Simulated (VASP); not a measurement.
Input of a VASP 6.6.1 run:

INCAR

```
PREC     = Accurate       # precision mode
ENCUT    = 520            # plane-wave cutoff, eV
EDIFF    = 1E-7           # SCF threshold, eV
ISMEAR   = -1             # smearing method
SIGMA    = 0.1            # smearing width, eV
LREAL    = False          # projectors in reciprocal space
LASPH    = True           # aspherical terms in the spheres
NELM     = 60             # most SCF steps
ALGO     = Normal         # electronic algorithm
ISIF     = 2              # what is computed and relaxed
LWAVE    = False          # write WAVECAR
LCHARG   = True           # write CHGCAR
GGA      = RP             # functional
LELF     = True           # ELF
LVHAR    = True         
NBANDS   = 10             # bands
```

File KPOINTS:

```
Automatic mesh
0
Gamma
  15 15 15
```

Contents of POSCAR:

```
Fe
1.0
    2.2879948557      0.0000000000      0.0000000000
    0.0000000000      2.2879948557      0.0000000000
    0.0000000000      0.0000000000      2.2879948557
Fe
1
Direct
    0.0000000000      0.0000000000      0.0000000000
```

Potentials or basis: VASP PAW PBE potentials, release 64 (Fe).

The run is started by

```bash
$ cat potpaw_PBE.64/Fe/POTCAR > POTCAR
$ mpirun -np 1 vasp_std > vasp.out
```

Question: What does it give for the pressure?

Answer: -0.8 GPa.

Question: Estimate the band gap on the k mesh.

Answer: Zero (band 4 reaches 7.59 eV, above the bottom of band 5 at 5.01 eV).

Caveat: the PAW data sets were made with another functional, which shifts forces and pressure a little; the run has no spin polarisation. Spin polarisation is off, so any magnetic state and its effect on volume and gap are missing.

The RPBE single point behind this needed 7.3 s of wall time on one MPI rank of Intel Xeon Platinum 8488C (Sapphire Rapids). The host was shared with other jobs, which can slow a run.
